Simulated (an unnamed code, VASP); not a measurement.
## W2CO2: VASP beside the unnamed code

```
W C O
1.0
     3.21819    0.00000    0.00000
    -1.60910    2.78704    0.00000
     0.00000    0.00000   34.00000
W C O
2 1 2
Cartesian
  0.0000 1.8580 18.0739
  1.6091 0.9290 15.9261
  0.0000 0.0000 17.0000
  1.6091 0.9290 19.1630
  0.0000 1.8580 14.8370
```

Change from the starting cell: biaxial strain +0.040, atoms relaxed.

Alike in both runs: functional PBE; dispersion D3(BJ); k mesh 15 × 15 × 1; occupations gaussian, width 0.1 eV; no spin polarisation.

The unnamed code relaxed the structure, and its values are those at the end. VASP's run is a single point on that final structure, the one shown.

|  | VASP | unnamed code |
| --- | --- | --- |
| version | VASP 6.6.1 | unnamed code |
| potentials or method | VASP PAW PBE potentials, release 64 (W_sv, C, O), cutoff 520 eV | scalar-relativistic, plane waves, PAW |
| valence electrons in the cell | 44 | 44 |

|  | VASP | unnamed code | unnamed code less VASP |
| --- | --- | --- | --- |
| gap on the k mesh at the Fermi level (eV) | none | none | - |
| rms of the force components (eV/Å) | 0.030 | 0.000 | -0.0301 |

A gap of «none» marks a metal or a gap that the smearing closes. The unnamed code's warnings: stress scf threshold loose.

Spin-orbit coupling is off throughout.
